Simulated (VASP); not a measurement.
Here is a VASP 6.6.1 calculation.

Contents of INCAR:

```
  PREC = Accurate
  ENCUT = 500
  EDIFF = 1E-7
  ISMEAR = 0
  SIGMA = 0.1
  LREAL = False
  LASPH = True
  NELM = 120
  ALGO = Normal
  ISIF = 3
  LWAVE = False
  LCHARG = False
  GGA = PE
  IBRION = 2
  NSW = 90
  EDIFFG = -0.04
  GGA_COMPAT = False
  NELMIN = 4
```

Contents of KPOINTS:

```
Automatic mesh
0
Gamma
  6 6 6
```

The input POSCAR:

```
Zr3Si
1.0
    0.0000000000      3.2261721400      3.2261721400
    3.2261721400      0.0000000000      3.2261721400
    3.2261721400      3.2261721400      0.0000000000
Zr Si
3 1
Direct
    0.5000000000      0.5000000000      0.5000000000
    0.7500000000      0.7500000000      0.7500000000
    0.2500000000      0.2500000000      0.2500000000
    0.0000000000      0.0000000000      0.0000000000
```

Potentials or basis: VASP PAW PBE potentials, release 64 (Zr_sv, Si).

Command:

```bash
$ cat potpaw_PBE.64/Zr_sv/POTCAR potpaw_PBE.64/Si/POTCAR > POTCAR
$ mpirun -np 1 vasp_std > vasp.out
```

Q: Estimate the band gap on the k mesh.

A: Zero (bands 20 and 21 overlap by 0.59 eV).

Q: What does it give for the relaxed volume?

A: 19.91 Å³/atom.

Final structure:
```xyz
4
Lattice="0.0000 3.4149 3.4149 3.4149 0.0000 3.4149 3.4149 3.4149 0.0000" Properties=species:S:1:pos:R:3 pbc="T T T"
Zr    3.4149    3.4149    3.4149
Zr    5.1224    5.1224    5.1224
Zr    1.7075    1.7075    1.7075
Si    0.0000    0.0000    0.0000
```

Caveat: the volume moved by over 15 % at a fixed basis, so the end points are rough.

Run time: the PBE cell relaxation behind this (4 atoms in its input) took 3.6 min of wall time on one MPI rank of Intel Xeon 8259CL. The host was shared with other jobs, which can slow a run.
